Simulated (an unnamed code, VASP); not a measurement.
# Li: VASP beside the unnamed code

```
CELL_PARAMETERS angstrom
1.52115 0.87824 8.12760
-1.52115 0.87824 8.12760
0.00000 -1.75647 8.12760
ATOMIC_POSITIONS crystal
Li 0.00000 0.00000 0.00000
Li 0.22523 0.22523 0.22523
Li 0.77477 0.77477 0.77477
```

Alike in both runs: task single point; functional PBEsol; k mesh 15 × 15 × 15; occupations gaussian, width 0.1 eV; no spin polarisation.

|  | VASP | unnamed code |
| --- | --- | --- |
| version | VASP 6.6.1 | unnamed code |
| potentials or method | VASP PAW PBE potentials, release 64 (Li_sv) | scalar-relativistic, plane waves, PAW |
| plane-wave cutoff (eV) | 520 | 420 |
| valence electrons in the cell | 9 | 9 |

```csv
,VASP,unnamed code,unnamed code less VASP
gap on the k mesh at the Fermi level (eV),none,none,-
rms of the force components (eV/Å),0.044,0.044,-0.0005
```

VASP's potentials were made for PBE, not for PBEsol. Atom by atom the forces differ by 0.000 eV/Å (rms over components). A gap of «none» marks a metal or a gap that the smearing closes.

Noted on VASP's run: the cutoff is under 1.25 times that of the potentials, so the pressure is a little rough.

Time and hardware:

|  | VASP | unnamed code |
| --- | --- | --- |
| wall time | not given | 21 s |
| run on | 1 core | 1 thread |
| processor | Intel Xeon Platinum 8375C (Ice Lake) | not recorded |
| launch command | `mpirun -np 1 vasp_std > vasp.out` | `dft run input.yaml --threads 1 --pin off --max-ram 1331MiB --backend cpu --events-out ev --progress --plain --runs-dir out` |

Each run was timed once on a host shared with other jobs, which can slow it. A run may also have computed things that aren't shown. The unnamed code was a development build.
